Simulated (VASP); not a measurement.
# Nb3B5 (P-6m2) in VASP: notebook

Nb3B5 is run at these levels: PBE; tasks: single point, relaxation of cell and atoms.

All numbers are computed with VASP 6.6.1; they aren't measurements. Logs are shortened: lines on timing, memory, paths and dates and some standing lists are left out, and cuts for length are marked.

## Step 1: The cell of the first run

Symmetry: P-6m2, No. 187, hexagonal system. The conventional cell has a = 3.119 Å, b = 3.119 Å, c = 9.632 Å, α = 90.00°, β = 90.00°, γ = 120.00°. Nb (site symmetry 3m) has 9 B at 2.35 to 2.44 Å and 1 Nb at 3.03 Å within 3.1 Å. Nb (site symmetry -6m2) has 12 B at 2.44 to 2.47 Å and 6 Nb at 3.12 Å within 3.2 Å. Within 3.1 Å of B (site symmetry -6m2) lie 6 Nb at 2.35 Å. B (site symmetry 3m) has 3 B at 1.80 Å within 2.4 Å. B (site symmetry 3m) has 3 B at 1.80 Å within 2.4 Å.

## Step 2: Single point, PBE

File INCAR:

```
SYSTEM = Nb3B5
PREC = Accurate
ENCUT = 520
EDIFF = 1E-6
ISMEAR = 0
SIGMA = 0.2
LREAL = .FALSE.
LASPH = .TRUE.
NELM = 60
ALGO = Normal
ISIF = 2
LWAVE = .FALSE.
LCHARG = .FALSE.
GGA = PE
NBANDS = 37
```

File KPOINTS:

```
regular mesh
0
G
  6 6 2
  0 0 0
```

File POSCAR:

```
Nb3B5
1.0
    3.1187778404      0.0000000000      0.0000000000
   -1.5593889202      2.7009408386      0.0000000000
    0.0000000000      0.0000000000      9.6317456801
Nb B
3 5
Direct
    0.0000000000      0.0000000000      0.1573594148
    0.0000000000      0.0000000000      0.8426405852
    0.0000000000      0.0000000000      0.5000000000
    0.3333333333      0.6666666667      0.0000000000
    0.3333333333      0.6666666667      0.3290349830
    0.6666666667      0.3333333333      0.3242705884
    0.3333333333      0.6666666667      0.6709650170
    0.6666666667      0.3333333333      0.6757294116
```

Potentials or basis: VASP PAW PBE potentials, release 64 (Nb_sv, B).

Launch:

```bash
> cat potpaw_PBE.64/Nb_sv/POTCAR potpaw_PBE.64/B/POTCAR > POTCAR
> mpirun -np 1 vasp_std > vasp.out
```

OUTCAR:

```text
SYSTEM = Nb3B5
   PREC = Accurate
   ENCUT = 520
   EDIFF = 1E-6
   ISMEAR = 0
   LREAL = .FALSE.
   LASPH = .TRUE.
   NELM = 60
   ISIF = 2
   GGA = PE

 ion  position               nearest neighbor table
   1  0.000  0.000  0.157-   4 2.35   4 2.35   4 2.35   6 2.41   6 2.41   6 2.41   5 2.44   5 2.44
                             5 2.44   2 3.03
   2  0.000  0.000  0.843-   4 2.35   4 2.35   4 2.35   8 2.41   8 2.41   8 2.41   7 2.44   7 2.44
                             7 2.44   1 3.03
   3  0.000  0.000  0.500-   5 2.44   7 2.44   5 2.44   7 2.44   5 2.44   7 2.44   6 2.47   8 2.47
                             6 2.47   8 2.47   6 2.47   8 2.47
   4  0.333  0.667  0.000-   1 2.35   2 2.35   1 2.35   2 2.35   1 2.35   2 2.35
   5  0.333  0.667  0.329-   6 1.80   6 1.80   6 1.80   3 2.44   3 2.44   3 2.44   1 2.44   1 2.44
                             1 2.44
   6  0.667  0.333  0.324-   5 1.80   5 1.80   5 1.80   1 2.41   1 2.41   1 2.41   3 2.47   3 2.47
                             3 2.47
   7  0.333  0.667  0.671-   8 1.80   8 1.80   8 1.80   3 2.44   3 2.44   3 2.44   2 2.44   2 2.44
                             2 2.44
   8  0.667  0.333  0.676-   7 1.80   7 1.80   7 1.80   2 2.41   2 2.41   2 2.41   3 2.47   3 2.47
                             3 2.47

  LATTYP: Found a hexagonal cell.
 ALAT       =     3.1187778404
 C/A-ratio  =     3.0883077196

  Lattice vectors:

 A1 = (   3.1187778404,   0.0000000000,   0.0000000000)
 A2 = (  -1.5593889202,   2.7009408386,   0.0000000000)
 A3 = (   0.0000000000,   0.0000000000,   9.6317456801)

Analysis of symmetry for initial positions (statically):
=====================================================================
 Subroutine PRICEL returns:
 Original cell was already a primitive cell.

 Routine SETGRP: Setting up the symmetry group for a
 hexagonal supercell.

 Subroutine GETGRP returns: Found 12 space group operations
 (whereof 12 operations were pure point group operations)
 out of a pool of 24 trial point group operations.

The static configuration has the point symmetry D_3h.

Analysis of symmetry for dynamics (positions and initial velocities):
=====================================================================
 Subroutine PRICEL returns:
 Original cell was already a primitive cell.

 Routine SETGRP: Setting up the symmetry group for a
 hexagonal supercell.

 Subroutine GETGRP returns: Found 12 space group operations
 (whereof 12 operations were pure point group operations)
 out of a pool of 24 trial point group operations.

The dynamic configuration has the point symmetry D_3h.

 Subroutine INISYM returns: Found 12 space group operations
 (whereof 12 operations are pure point group operations),
 and found     1 'primitive' translations

----------------------------------------------------------------------------------------

                                     Primitive cell

  volume of cell :      81.1343

  direct lattice vectors                    reciprocal lattice vectors
     3.118777840  0.000000000  0.000000000     0.320638420  0.185120678  0.000000000
    -1.559388920  2.700940839  0.000000000     0.000000000  0.370241357  0.000000000
     0.000000000  0.000000000  9.631745680     0.000000000  0.000000000  0.103823339

  length of vectors
     3.118777840  3.118777840  9.631745680     0.370241357  0.370241357  0.103823339

  position of ions in fractional coordinates (direct lattice)
     0.000000000  0.000000000  0.157359415
     0.000000000  0.000000000  0.842640585
     0.000000000  0.000000000  0.500000000
     0.333333333  0.666666667  0.000000000
     0.333333333  0.666666667  0.329034983
     0.666666667  0.333333333  0.324270588
     0.333333333  0.666666667  0.670965017
     0.666666667  0.333333333  0.675729412

  ion indices of the primitive-cell ions
   primitive index   ion index
                 1           1
                 2           2
                 3           3
                 4           4
                 5           5
                 6           6
                 7           7
                 8           8

----------------------------------------------------------------------------------------

 KPOINTS: regular mesh

Automatic generation of k-mesh.
 Grid dimensions read from file:
 generate k-points for:    6    6    2

 Generating k-lattice:

  Cartesian coordinates                     Fractional coordinates (reciprocal lattice)
     0.053439737  0.030853446  0.000000000     0.166666667  0.000000000  0.000000000
     0.000000000  0.061706893  0.000000000     0.000000000  0.166666667  0.000000000
     0.000000000  0.000000000  0.051911670     0.000000000  0.000000000  0.500000000

  Length of vectors
     0.061706893  0.061706893  0.051911670

  Shift w.r.t. Gamma in fractional coordinates (k-lattice)
     0.000000000  0.000000000  0.000000000

 Subroutine IBZKPT returns following result:
 ===========================================

 Found     14 irreducible k-points:

 Following reciprocal coordinates:
            Coordinates               Weight
  0.000000  0.000000  0.000000      1.000000
  0.166667 -0.000000  0.000000      6.000000
  0.333333 -0.000000  0.000000      6.000000
  0.500000 -0.000000  0.000000      3.000000
  0.166667  0.166667  0.000000      6.000000
  0.333333  0.166667  0.000000     12.000000
  0.333333  0.333333  0.000000      2.000000
  0.000000  0.000000  0.500000      1.000000
  0.166667 -0.000000  0.500000      6.000000
  0.333333 -0.000000  0.500000      6.000000
  0.500000 -0.000000  0.500000      3.000000
  0.166667  0.166667  0.500000      6.000000
  0.333333  0.166667  0.500000     12.000000
  0.333333  0.333333  0.500000      2.000000
   k-points           NKPTS =     14   k-points in BZ     NKDIM =     14   number of bands    NBANDS=     37
   number of dos      NEDOS =    301   number of ions     NIONS =      8
   total plane-waves  NPLWV =  41472
   dimension x,y,z NGX =    24 NGY =   24 NGZ =   72
   dimension x,y,z NGXF=    48 NGYF=   48 NGZF=  144
   ions per type =               3   5
   NGX,Y,Z   is equivalent  to a cutoff of  12.79, 12.79, 12.43 a.u.
   NGXF,Y,Z  is equivalent  to a cutoff of  25.59, 25.59, 24.85 a.u.
 SYSTEM =  Nb3B5
   PREC   = accura    normal or accurate (medium, high low for compatibility)
   ISTART =      0    job   : 0-new  1-cont  2-samecut
   ICHARG =      2    charge: 1-file 2-atom 10-const
   ISPIN  =      1    spin polarized calculation?
   LNONCOLLINEAR =      F non collinear calculations
   LSORBIT =      F    spin-orbit coupling
   LASPH  =      T    aspherical Exc in radial PAW
   ENCUT  =  520.0 eV  38.22 Ry    6.18 a.u.   5.80  5.80 17.91*2*pi/ulx,y,z
   NELM   =     60;   NELMIN=  2; NELMDL= -5     # of ELM steps
   EDIFF  = 0.1E-05   stopping-criterion for ELM
   LREAL  =      F    real-space projection
   EDIFFG = 0.1E-04   stopping-criterion for IOM
   NSW    =      0    number of steps for IOM
   IBRION =     -1    ionic relax: 0-MD 1-quasi-New 2-CG
   NFREE  =      0    steps in history (QN), initial steepest desc. (CG)
   ISIF   =      2    stress and relaxation
   ISYM   =      2    0-nonsym 1-usesym 2-fastsym
   POTIM  = 0.5000    time-step for ionic-motion
   TEBEG  =    0.0;   TEEND  =   0.0 temperature during run
   PSTRESS=    0.0 pullay stress
   NELECT =      54.0000    total number of electrons
   NUPDOWN=      -1.0000    fix difference up-down
   EMIN   =  10.00;   EMAX   =-10.00  energy-range for DOS
   EFERMI =   0.00;   METHOD = LEGACY
   ISMEAR =     0;   SIGMA  =   0.20  broadening in eV -4-tet -1-fermi 0-gaus
   EFERMI_NEDOS =   21; number of points for ismear=-14 and -15
   IALGO  =     38    algorithm
   IMIX   =      4    mixing-type and parameters
     AMIX     =   0.40;   BMIX     =  1.00
     AMIX_MAG =   1.60;   BMIX_MAG =  1.00
  volume/ion in A,a.u.               =      10.14        68.44
  Fermi-wavevector in a.u.,A,eV,Ry     =   1.429348  2.701076 27.797180  2.043035
  Thomas-Fermi vector in A             =   2.549311
   LORBIT       =      0    0 simple, 1 ext, 2 COOP (PROOUT), +10 PAW based schemes
   GGA     = PE    functional components
   LHFCALC =     F    Hartree Fock is set to
   AEXX    =    0.0000 exact exchange contribution
   IVDW    =     0    specifies the selected vdW correction
   LEPSILON=     F    determine dielectric tensor
   LRPA    =     F    only Hartree local field effects (RPA)
 non-spin polarized calculation
 Gauss-broadening in eV      SIGMA  =   0.20
  energy-cutoff  :      520.00
  volume of cell :       81.13
 maximum number of plane-waves:      2204
 NGX is ok and might be reduce to    24
   NGX = 11   NGY = 11   NGZ = 35

 number of electron      54.0000001 magnetization

 Free energy of the ion-electron system (eV)
  ---------------------------------------------------
  ext. energy  EPLUGINS =         0.00000000
  ---------------------------------------------------
  free energy    TOTEN  =       -69.41047989 eV

  energy without entropy =      -69.37297922  energy(sigma->0) =      -69.39172956

 E-fermi :  11.1299     XC(G=0): -12.8136

 val. band max:       11.0501125106   @ k =   0.5000  -0.0000   0.0000
 cond. band min:      11.1534429336   @ k =   0.3333   0.3333   0.5000
 fundamental gap:      0.1033304230
 Fermi energy:        11.1299431892

 k-point     1 :       0.0000    0.0000    0.0000
  band No.  band energies     occupation
      1     -44.4681      2.00000
      2     -43.6066      2.00000
      3     -43.5792      2.00000
      4     -20.7723      2.00000
      5     -20.2191      2.00000
      6     -20.2191      2.00000
[... 29 lines left out ...]
     36      13.4692      0.00000
     37      14.0850      0.00000

 k-point     2 :       0.1667   -0.0000    0.0000
  band No.  band energies     occupation
      1     -44.4479      2.00000
      2     -43.5863      2.00000
      3     -43.5592      2.00000
      4     -20.7365      2.00000
      5     -20.3956      2.00000
      6     -20.2587      2.00000
[... 29 lines left out ...]
     36      14.0819      0.00000
     37      15.7830      0.00000
[... 438 lines left out ...]
     36      16.0180      0.00000
     37      16.7307      0.00000

 k-point    14 :       0.3333    0.3333    0.5000
  band No.  band energies     occupation
      1     -44.3766      2.00000
      2     -43.5149      2.00000
      3     -43.4884      2.00000
      4     -20.6954      2.00000
      5     -20.6923      2.00000
      6     -20.6121      2.00000
[... 29 lines left out ...]
     36      16.9922      0.00000
     37      17.3449      0.00000

------------------------ aborting loop because EDIFF is reached ----------------------------------------

  FORCE on cell =-STRESS in cart. coord.  units (eV):
  Direction    XX          YY          ZZ          XY          YZ          ZX
  --------------------------------------------------------------------------------------
  -------------------------------------------------------------------------------------
  Total        0.1401277      0.1401277      0.1495844      0.0000000      0.0000000     -0.0000000
  in kB        2.7671329      2.7671329      2.9538773      0.0000000      0.0000000     -0.0000000
  external PRESSURE =       2.8293810 kB  Pullay stress =       0.0000000 kB

 VOLUME and BASIS-vectors are now :
 -----------------------------------------------------------------------------
  energy-cutoff  :      520.00
  volume of cell :       81.13
      direct lattice vectors                 reciprocal lattice vectors
     3.118777840  0.000000000  0.000000000     0.320638420  0.185120678  0.000000000
    -1.559388920  2.700940839  0.000000000     0.000000000  0.370241357  0.000000000
     0.000000000  0.000000000  9.631745680     0.000000000  0.000000000  0.103823339

 POSITION                                       TOTAL-FORCE (eV/Angst)
 -----------------------------------------------------------------------------------
      0.00000      0.00000      1.51565         0.000000      0.000000      0.046938
      0.00000      0.00000      8.11610         0.000000     -0.000000     -0.046938
      0.00000      0.00000      4.81587         0.000000      0.000000      0.000000
     -0.00000      1.80063      0.00000         0.000000     -0.000000      0.000000
     -0.00000      1.80063      3.16918        -0.000000      0.000000      0.043236
      1.55939      0.90031      3.12329        -0.000000     -0.000000     -0.013425
     -0.00000      1.80063      6.46256         0.000000      0.000000     -0.043236
      1.55939      0.90031      6.50845        -0.000000      0.000000      0.013425
 -----------------------------------------------------------------------------------
    total drift:                                0.000000     -0.000000      0.000000

  FREE ENERGIE OF THE ION-ELECTRON SYSTEM (eV)
  ---------------------------------------------------
  free  energy   TOTEN  =       -69.4104798928 eV

  energy  without entropy=      -69.3729792241  energy(sigma->0) =      -69.39172956
```

It took 24 s on 1 thread of Intel Xeon 6975P-C (Granite Rapids), shared host; peak memory 0.19 GiB.

Results:

| Item | Value |
| --- | --- |
| Free energy | -69.4105 eV |
| Pressure | 0.3 GPa |
| Largest force | 0.047 eV/Å |
| Band gap on the k mesh | zero (band 27 reaches 11.52 eV, above the bottom of band 28 at 11.17 eV) |

Forces on the atoms (eV/Å):
```
Nb   0.000  0.000  0.047
Nb   0.000  0.000 -0.047
Nb   0.000  0.000  0.000
B    0.000  0.000  0.000
B    0.000  0.000  0.043
B    0.000  0.000 -0.013
B    0.000  0.000 -0.043
B    0.000  0.000  0.013
```

Caveat: the k points lie up to 0.39 Å⁻¹ apart.

## Step 3: Single point, PBE

This run uses another cell than the first one, of 10.17 Å³/atom, 1.003 times its volume.

File INCAR:

```
SYSTEM = Nb3B5
ALGO = Normal
EDIFF = 1E-6
ENCUT = 520
GGA = PE
ISIF = 2
ISMEAR = 0
LASPH = .True.
LCHARG = .False.
LREAL = .False.
LWAVE = .False.
NBANDS = 37
NELM = 60
PREC = Accurate
SIGMA = 0.2
```

File KPOINTS:

```
k-points
0
Gamma
  12 12 2
  0 0 0
```

File POSCAR:

```
Nb3B5
1.0
    3.1212682103      0.0000000000      0.0000000000
   -1.5606341051      2.7030975621      0.0000000000
    0.0000000000      0.0000000000      9.6428843203
Nb B
3 5
Direct
    0.0000000000      1.0000000000      0.1577637082
    0.0000000000      0.0000000000      0.8422362918
    0.0000000000      0.0000000000      0.5000000000
    0.3333333333      0.6666666667      0.0000000000
    0.3333333333      0.6666666667      0.3294613242
    0.6666666667      0.3333333333      0.3238732165
    0.3333333333      0.6666666667      0.6705386758
    0.6666666667      0.3333333333      0.6761267835
```

Potentials or basis: VASP PAW PBE potentials, release 64 (Nb_sv, B).

Launch:

```bash
> cat potpaw_PBE.64/Nb_sv/POTCAR potpaw_PBE.64/B/POTCAR > POTCAR
> mpirun -np 1 vasp_std > vasp.out
```

It took 57 s on 1 thread of Intel Xeon 6975P-C (Granite Rapids), shared host; peak memory 0.24 GiB.

The run converged. Its results:

| Quantity | Value |
| --- | --- |
| Free energy | -69.4059 eV |
| Pressure | -0.3 GPa |
| Largest force | 0.011 eV/Å |
| Band gap on the k mesh | zero (band 27 reaches 11.48 eV, above the bottom of band 28 at 10.88 eV) |

Forces on the atoms (eV/Å):
```
Nb   0.000  0.000 -0.003
Nb   0.000  0.000  0.003
Nb   0.000  0.000  0.000
B    0.000  0.000  0.000
B    0.000  0.000 -0.011
B    0.000  0.000  0.003
B    0.000  0.000  0.011
B    0.000  0.000 -0.003
```

Stress tensor (GPa, compression positive):
```
-0.10  0.00  0.00
 0.00 -0.10  0.00
 0.00  0.00 -0.82
```

Levels at points of the mesh, in eV from the Fermi level:
| k point | band 23 | band 24 | band 25 | band 26 | band 27 | band 28 | band 29 | band 30 | band 31 | band 32 |
| --- | --- | --- | --- | --- | --- | --- | --- | --- | --- | --- |
| (0.00, 0.00, 0.00) | -0.98 | -0.98 | -0.98 | -0.79 | -0.79 | 0.32 | 0.32 | 0.53 | 1.52 | 1.52 |
| (0.50, 0.00, 0.00) | -3.55 | -2.99 | -2.13 | -0.12 | -0.06 | 1.35 | 1.91 | 2.08 | 2.87 | 3.73 |
| (0.00, 0.00, 0.50) | -1.00 | -1.00 | -0.85 | -0.31 | -0.31 | 0.21 | 0.40 | 0.40 | 1.10 | 1.10 |
| (0.50, 0.00, 0.50) | -3.40 | -3.23 | -2.14 | -0.58 | -0.19 | 2.02 | 2.57 | 2.74 | 2.86 | 3.11 |

## Step 4: Single point, PBE

This run uses another cell than the first one, of 10.17 Å³/atom, 1.003 times its volume.

File INCAR:

```
SYSTEM = Nb3B5
PREC     = Accurate       ! precision mode
ENCUT    = 520            ! plane-wave cutoff, eV
EDIFF    = 1E-6           ! SCF threshold, eV
ISMEAR   = 0              ! smearing method
SIGMA    = 0.1            ! smearing width, eV
LREAL    = .False.        ! projectors in reciprocal space
LASPH    = .True.         ! aspherical terms in the spheres
NELM     = 80             ! most SCF steps
ALGO     = Normal         ! electronic algorithm
ISIF     = 2              ! what is computed and relaxed
LWAVE    = .False.        ! write WAVECAR
LCHARG   = .False.        ! write CHGCAR
GGA      = PE             ! functional
NBANDS   = 37             ! bands
```

File KPOINTS:

```
regular mesh
0
Gamma
  12 12 4
  0 0 0
```

Edit POSCAR of step 3 so:

```diff
@@ -8,3 +8,3 @@
 Direct
-    0.0000000000      1.0000000000      0.1577637082
+    0.0000000000      0.0000000000      0.1577637082
     0.0000000000      0.0000000000      0.8422362918
```

Launch:

```bash
> cat potpaw_PBE.64/Nb_sv/POTCAR potpaw_PBE.64/B/POTCAR > POTCAR
> mpirun -np 1 vasp_std > vasp.out
```

Run time: 88 s. Hardware: 1 thread of Intel Xeon 6975P-C (Granite Rapids), shared host; peak memory 0.27 GiB.

Results (log left out):

* Free energy: -69.4021 eV
* Pressure: -0.4 GPa
* Largest force: 0.009 eV/Å
* Band gap on the k mesh: zero (band 27 reaches 11.48 eV, above the bottom of band 28 at 10.88 eV)

Forces on the atoms (eV/Å):
```
Nb   0.000  0.000  0.009
Nb   0.000  0.000 -0.009
Nb   0.000  0.000  0.000
B    0.000  0.000  0.000
B    0.000  0.000  0.004
B    0.000  0.000 -0.009
B    0.000  0.000 -0.004
B    0.000  0.000  0.009
```

Levels at points of the mesh, in eV from the Fermi level:
| k point | band 23 | band 24 | band 25 | band 26 | band 27 | band 28 | band 29 | band 30 | band 31 | band 32 |
| --- | --- | --- | --- | --- | --- | --- | --- | --- | --- | --- |
| (0.00, 0.00, 0.00) | -0.95 | -0.95 | -0.95 | -0.76 | -0.76 | 0.35 | 0.35 | 0.56 | 1.55 | 1.55 |
| (0.50, 0.00, 0.00) | -3.52 | -2.97 | -2.09 | -0.08 | -0.03 | 1.38 | 1.93 | 2.11 | 2.89 | 3.76 |
| (0.00, 0.00, 0.50) | -0.97 | -0.97 | -0.82 | -0.28 | -0.28 | 0.24 | 0.43 | 0.43 | 1.13 | 1.13 |
| (0.50, 0.00, 0.50) | -3.36 | -3.21 | -2.11 | -0.55 | -0.16 | 2.04 | 2.60 | 2.76 | 2.88 | 3.15 |

[end of part 1 of 2]
